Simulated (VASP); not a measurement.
Crystal: HO.

```
CELL_PARAMETERS angstrom
2.34401 0.00000 0.00000
0.00000 2.34401 0.00000
0.00000 0.00000 3.07233
ATOMIC_POSITIONS crystal
H 0.50000 0.50000 0.50000
O 0.00000 0.00000 0.00000
```

```yaml
Program: VASP 6.6.1
Task: relaxation of cell and atoms
Functional: PBE
Potentials_or_basis: VASP PAW PBE potentials, release 64 (H, O)
Cutoff: 600 eV
k_mesh: 8 × 8 × 6
Occupations: gaussian, width 0.1 eV
Spin: collinear spin, ferromagnetic start
Starting_moments: "[0.0, 0.53] μB"
```

At the start: pressure -24.6 GPa; volume 8.44 Å³/atom.

Where does the relaxation end?

Over 6 steps the energy falls by 354.8 meV/atom and the volume is 5.46 Å³/atom (-35.3 %); space group P4/mmm (No. 123, to 0.1 Å) before and after; moment 0.00 μB per cell.

The path:
```tsv
step	energy change (eV)	largest force (eV/Å)	pressure (GPa)	volume (Å³)
1	0.0000	0.0000	-24.61	16.88
2	-0.4470	0.0000	-21.83	13.90
3	-0.7011	0.0000	0.11	11.01
4	-0.7012	0.0000	1.55	10.91
5	-0.7090	0.0000	0.65	10.92
6	-0.7095	0.0000	0.41	10.92
```

Final structure:
```xyz
2
Lattice="2.0867 0.0000 0.0000 0.0000 2.0867 0.0000 0.0000 0.0000 2.5072" Properties=species:S:1:pos:R:3 pbc="T T T"
H     1.0433    1.0433    1.2536
O     0.0000    0.0000    0.0000
```

Caveat: the volume moved by over 15 % at a fixed basis, so the end points are rough.

The PBE cell relaxation behind this (2 atoms in its input) took 97 s (wall time) on one MPI rank of Intel Xeon 8259CL. Command: `mpirun -np 1 vasp_std > vasp.out`. The host was shared with other jobs, which can slow a run.
